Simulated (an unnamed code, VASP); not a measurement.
# H2O: VASP beside the unnamed code

Contents of INCAR:

```
SYSTEM = H2O
  PREC = Accurate
  ENCUT = 520
  EDIFF = 1E-6
  ISMEAR = 0
  SIGMA = 0.1
  LREAL = .FALSE.
  LASPH = .TRUE.
  NELM = 80
  ALGO = Normal
  ISIF = 2
  LWAVE = .FALSE.
  LCHARG = .FALSE.
  LDIPOL = .TRUE.
  IDIPOL = 3
  DIPOL = 0.5 0.5 0.640
  GGA = PE
  IVDW = 12
  NBANDS = 11
```

File KPOINTS:

```
Automatic mesh
0
G
  4 4 1
  0 0 0
```

File POSCAR:

```
H2O
1.0
    5.4313155574      0.0000000000      0.0000000000
   -2.7156577787      4.7036572487      0.0000000000
    0.0000000000      0.0000000000     23.0408505826
O H
1 2
Direct
    0.9760585597      0.0101551482      0.6398199341
    0.7685990323     -0.1127558977      0.6407467010
    1.0043139059      0.2033939869      0.6404671504
```

Input for the unnamed code:

```yaml
crystal:
  lattice:
    - [5.4313155574, 0.0, 0.0]
    - [-2.7156577787, 4.7036572487, 0.0]
    - [0.0, 0.0, 23.0408505826]
  atoms:
    - { symbol: O, position: [0.9760585597, 0.0101551482, 0.6398199341] }
    - { symbol: H, position: [0.7685990323, -0.1127558977, 0.640746701] }
    - { symbol: H, position: [1.0043139059, 0.2033939869, 0.6404671504] }
basis:
  ecutwfc: 420
kpoints:
  mp_grid: { grid: [4, 4, 1] }
hamiltonian:
  xc: pbe
  dispersion: d3bj
scf:
  occupations: { method: gaussian, width: 0.1 }
output:
  forces: true
  eigenvalues: true
  write_density: true
  volumetric_format: npy
efield:
  axis: 3
  dipole_correction: true
  ramp_width: 0.04
```

Alike in both runs: task single point; functional PBE; dispersion D3(BJ); k mesh 4 × 4 × 1; occupations gaussian, width 0.1 eV; no spin polarisation.

|  | VASP | unnamed code |
| --- | --- | --- |
| version | VASP 6.6.1 | unnamed code |
| potentials or method | VASP PAW PBE potentials, release 64 (O, H) | scalar-relativistic, plane waves, PAW |
| plane-wave cutoff (eV) | 520 | 420 |
| valence electrons in the cell | 8 | 8 |

```csv
,VASP,unnamed code,unnamed code less VASP
gap on the k mesh at the Fermi level (eV),5.33,5.34,+0.012
rms of the force components (eV/Å),0.273,0.329,+0.0559
```

Atom by atom the forces differ by 0.059 eV/Å (rms over components).

Run times:

|  | VASP | unnamed code |
| --- | --- | --- |
| wall time | not given | 4.3 s |
| run on | 1 core | 4 threads |
| processor | Intel Xeon 8259CL | Intel Xeon Platinum 8259CL (Skylake/Cascade Lake) |
| launch command | `mpirun -np 1 vasp_std > vasp.out` | `dft run input.yaml --threads 4 --pin off --max-ram 10240MiB --backend cpu --events-out ev --progress --plain --runs-dir out` |

Each run was timed once on a host shared with other jobs, which can slow it. A run may also have computed things that aren't shown. The unnamed code was a development build.
